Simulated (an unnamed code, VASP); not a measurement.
## WSe2: VASP beside the unnamed code

```
W Se
1.0
     3.24065    0.00000    0.00000
    -1.62033    2.80649    0.00000
     0.00000    0.00000   16.64068
W Se
1 2
Direct
  0.00000 0.00000 0.00000
  0.33333 0.66667 0.10101
  0.33333 0.66667 0.89899
```

Alike in both runs: functional PBEsol; dispersion D3(BJ); k mesh 9 × 9 × 2; occupations gaussian, width 0.02 eV; no spin polarisation.

The unnamed code relaxed the structure, and its values are those at the end. VASP's run is a single point on that final structure, the one shown.

|  | VASP | unnamed code |
| --- | --- | --- |
| version | VASP 6.6.1 | unnamed code |
| potentials or method | VASP PAW PBE potentials, release 64 (W_sv, Se) | scalar-relativistic, plane waves, PAW |
| plane-wave cutoff (eV) | 500 | 420 |
| valence electrons in the cell | 26 | 46 |

|  | VASP | unnamed code | unnamed code less VASP |
| --- | --- | --- | --- |
| gap on the k mesh at the Fermi level (eV) | 1.73 | 1.73 | -0.002 |
| least direct gap on the mesh (eV) | 1.81 | 1.81 | +0.003 |
| rms of the force components (eV/Å) | 0.028 | 0.002 | -0.0257 |

VASP's potentials were made for PBE, not for PBEsol. VASP's potentials hold 26 valence electrons a cell and the unnamed code's 46, so a difference there can come from the potentials and not from the codes.

Spin-orbit coupling is off throughout.

Run times:

- unnamed code: 38 s of wall time on 4 threads of an Intel Xeon at 2.5 GHz (Skylake/Cascade Lake), started by `dft run input.yaml --threads 4 --pin off --max-ram 8192MiB --backend cpu --events-out ev --progress --plain --runs-dir out`.

Each run was timed once on a host shared with other jobs, which can slow it. The unnamed code's time covers its whole relaxation, of 5 steps. The unnamed code was a development build.
